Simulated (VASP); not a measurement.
# Ga3As2N: single point with PBE

Crystal: Ga3As2N.

```xyz
6
Lattice="-1.8850 1.8850 7.9975 1.8850 -1.8850 7.9975 1.8850 1.8850 -7.9975" Properties=species:S:1:pos:R:3 pbc="T T T"
Ga    0.0000    0.0000   13.3292
Ga    0.0000    0.0000    2.6658
Ga    0.0000    0.0000    7.9975
As    1.8850    0.0000    1.3329
As    1.8850    0.0000    6.6646
N     0.0000    1.8850    3.9988
```

```json
{
 "Program": "VASP 6.6.1",
 "Task": "single point",
 "Functional": "PBE",
 "Potentials or basis": "VASP PAW PBE potentials, release 64 (Ga_d, As, N)",
 "Cutoff": "520 eV",
 "k mesh": "6 × 6 × 6",
 "Occupations": "gaussian, width 0.1 eV",
 "Spin": "no spin polarisation"
}
```

* Pressure: 6.0 GPa
* Largest force: 3.833 eV/Å
* Band gap on the k mesh: 0.57 eV

Forces in eV/Å, atoms in the order of the input:
```
Ga   0.000  0.000 -3.833
Ga   0.000  0.000  3.833
Ga   0.000  0.000  0.000
As   0.000  0.000  0.406
As   0.000  0.000 -0.406
N    0.000  0.000  0.000
```

Stress tensor (GPa, compression positive):
```
6.61 0.00 0.00
0.00 6.61 0.00
0.00 0.00 4.84
```

Levels at points of the mesh, in eV from the valence-band top:
```csv
k point,band 25,band 26,band 27,band 28,band 29,band 30
"(0.00, 0.00, 0.00)",-0.07,0.00,0.00,0.57,2.01,2.12
"(0.50, 0.00, 0.00)",-1.04,-0.99,-0.93,1.36,2.94,3.33
"(0.50, 0.50, 0.00)",-2.84,-2.32,-2.20,1.55,2.26,3.02
"(0.50, 0.50, 0.50)",-0.91,-0.81,-0.81,1.65,2.11,2.94
```

It took 4.9 min on 1 thread of Intel(R) Xeon(R) 6975P-C (Granite Rapids), with other jobs on the host, peak memory 0.57 GiB.

Caveat: the cell stands under pressure; semilocal functionals underestimate gaps, and a narrow one can read as zero; forces of over 1 eV/Å act on the atoms, so gaps and moduli don't describe the material at rest. A k mesh can miss the band edges.
